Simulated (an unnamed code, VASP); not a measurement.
TaN: VASP beside the unnamed code

The input POSCAR:

```
TaN
1.0
    0.0000000000      2.1790000000      2.1790000000
    2.1790000000      0.0000000000      2.1790000000
    2.1790000000      2.1790000000      0.0000000000
Ta N
1 1
Direct
    0.4885268472      0.4885268472      0.5114731528
    0.0000000000      0.0000000000      0.0000000000
```

Contents of INCAR.step1:

```
  ALGO = Normal
  EDIFF = 1E-5
  ENCUT = 770
  GGA = PE
  GGA_COMPAT = F
  ISMEAR = 0
  LASPH = T
  LCHARG = F
  LREAL = F
  LWAVE = T
  NBANDS = 16
  NELM = 120
  PREC = Accurate
  SIGMA = 0.15
```

File INCAR.step2:

```
  ALGO = Normal
  EDIFF = 1E-6
  ENCUT = 770
  GGA_COMPAT = F
  ISIF = 2
  ISMEAR = 0
  ISTART = 1
  LASPH = T
  LCHARG = F
  LMIXTAU = T
  LREAL = F
  LWAVE = F
  METAGGA = R2SCAN
  NBANDS = 16
  NELM = 120
  PREC = Accurate
  SIGMA = 0.15
```

File KPOINTS:

```
k-points
0
Gamma
  18 18 18
```

Input for the unnamed code:

```yaml
crystal:
  lattice:
    - [0.0, 2.179, 2.179]
    - [2.179, 0.0, 2.179]
    - [2.179, 2.179, 0.0]
  atoms:
    - { symbol: Ta, position: [0.4885268472, 0.4885268472, 0.5114731528] }
    - { symbol: "N", position: [0.0, 0.0, 0.0] }
basis:
  ecutwfc: 500
kpoints:
  mp_grid: { grid: [18, 18, 18] }
hamiltonian:
  xc: r2scan
scf:
  occupations: { method: gaussian, width: 0.15 }
output:
  forces: true
  stress: true
  eigenvalues: true
```

Change from the starting cell: all Ta atoms moved -0.050 Å, as atom 1 along Cartesian [0 0 1].

Alike in both runs: task single point; functional r2SCAN; k mesh 18 × 18 × 18; occupations gaussian, width 0.15 eV; no spin polarisation.

|  | VASP | unnamed code |
| --- | --- | --- |
| version | VASP 6.6.1 | unnamed code |
| potentials or method | VASP PAW PBE potentials, release 64 (Ta_sv_GW, N) | scalar-relativistic, plane waves, PAW |
| plane-wave cutoff (eV) | 770 | 500 |
| valence electrons in the cell | 18 | 18 |

|  | VASP | unnamed code | unnamed code less VASP |
| --- | --- | --- | --- |
| gap on the k mesh at the Fermi level (eV) | none | none | - |
| pressure (GPa) | 10.3 | 10.2 | -0.08 |
| traceless stress, the component that is largest in VASP (GPa) | 0.91 | 0.89 | -0.019 |
| rms of the force components (eV/Å) | 0.261 | 0.258 | -0.0030 |

VASP's potentials were made for PBE, not for r2SCAN. Atom by atom the forces differ by 0.003 eV/Å (rms over components). A gap of «none» marks a metal or a gap that the smearing closes. With one functional, cell and mesh, what is left measures potentials, basis and numerics.

Spin-orbit coupling is off throughout.

Time and hardware:

|  | VASP | unnamed code |
| --- | --- | --- |
| wall time | not given | 39 s |
| run on | 1 core | 1 thread |
| processor | AMD EPYC 9R45 (Zen 5) | Intel Xeon at 2.7 GHz |
| launch command | `mpirun -np 1 vasp_std > vasp.out` | `dft run input.yaml --threads 1 --pin off --max-ram 2560MiB --backend cpu --events-out ev --progress --plain --runs-dir out` |

Each time is that of a single run on a shared host, so it is rough. A time includes anything else that the run computed. The unnamed code was a development build.
